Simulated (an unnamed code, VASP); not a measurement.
# MnSi4C in VASP and in the unnamed code

File INCAR:

```
SYSTEM = MnSi4C
  ALGO = Normal
  EDIFF = 1E-6
  ENCUT = 520
  GGA = PE
  ISIF = 2
  ISMEAR = 0
  ISPIN = 2
  LASPH = .True.
  LCHARG = .False.
  LMAXMIX = 4
  LORBIT = 11
  LREAL = .False.
  LWAVE = .False.
  MAGMOM = 4 0 0 0 0 0
  NBANDS = 30
  NELM = 150
  PREC = Accurate
  SIGMA = 0.1
```

Contents of KPOINTS:

```
k-points
0
Gamma
  4 4 4
  0 0 0
```

Contents of POSCAR:

```
MnSi4C
1.0
    0.0000000000      3.6366808900      3.6366808900
    3.6366808900      0.0000000000      3.6366808900
    3.6366808900      3.6366808900      0.0000000000
Mn Si C
1 4 1
Direct
    0.7500000000      0.7500000000      0.7500000000
    0.8754939700      0.3748353400      0.3748353400
    0.3748353400      0.3748353400      0.3748353400
    0.3748353400      0.8754939700      0.3748353400
    0.3748353400      0.3748353400      0.8754939700
    0.0000000000      0.0000000000      0.0000000000
```

Input for the unnamed code:

```yaml
crystal:
  lattice:
    - [0.0, 3.63668089, 3.63668089]
    - [3.63668089, 0.0, 3.63668089]
    - [3.63668089, 3.63668089, 0.0]
  atoms:
    - { symbol: Mn, position: [0.75, 0.75, 0.75], spin: 4.0 }
    - { symbol: Si, position: [0.87549397, 0.37483534, 0.37483534] }
    - { symbol: Si, position: [0.37483534, 0.37483534, 0.37483534] }
    - { symbol: Si, position: [0.37483534, 0.87549397, 0.37483534] }
    - { symbol: Si, position: [0.37483534, 0.37483534, 0.87549397] }
    - { symbol: C, position: [0.0, 0.0, 0.0] }
basis:
  ecutwfc: 420
kpoints:
  mp_grid: { grid: [4, 4, 4] }
hamiltonian:
  xc: pbe
scf:
  occupations: { method: gaussian, width: 0.1 }
  lower_state_search: "off"
output:
  forces: true
  stress: true
  eigenvalues: true
  populations: true
magnetization:
  spin_polarized: true
```

Change from the starting cell: species swapped into the CaErAl4 type (F-43m, No. 216).

Alike in both runs: task single point; functional PBE; k mesh 4 × 4 × 4; occupations gaussian, width 0.1 eV; collinear spin.

```csv
,VASP,unnamed code
version,VASP 6.6.1,unnamed code
potentials or method,"VASP PAW PBE potentials, release 64 (Mn_pv, Si, C)","scalar-relativistic, plane waves, PAW"
plane-wave cutoff (eV),520,420
valence electrons in the cell,33,35
```

The unnamed code gave:

* gap on the k mesh at the Fermi level (eV): none
* pressure (GPa): -11.1
* rms of the force components (eV/Å): 0.021
* net moment per atom (μB): 0.46
* size of the moment on the site where the two differ most (μB): 0.70

Q: Estimate VASP's values.

A: gap on the k mesh at the Fermi level (eV): none; pressure (GPa): -11.1; rms of the force components (eV/Å): 0.020; net moment per atom (μB): 0.46; size of the moment on the site where the two differ most (μB): 0.39.

Site moments also hang on the region over which each program counts them. Atom by atom the forces differ by 0.001 eV/Å (rms over components). A gap of «none» marks a metal or a gap that the smearing closes. VASP's potentials hold 33 valence electrons a cell and the unnamed code's 35, so a difference there can come from the potentials and not from the codes.

The k mesh is coarse, so the values compare programs but aren't converged.

Cost of the runs:

- unnamed code: 6.4 s of wall time on 1 thread of an Arm Neoverse V2, started by `dft run input.yaml --threads 1 --pin off --max-ram 2560MiB --backend cpu --events-out ev --progress --plain --runs-dir out`.

Each time is that of a single run on a shared host, so it is rough. A run may also have computed things that aren't shown. The unnamed code was a development build. These times show the scale of the cost.
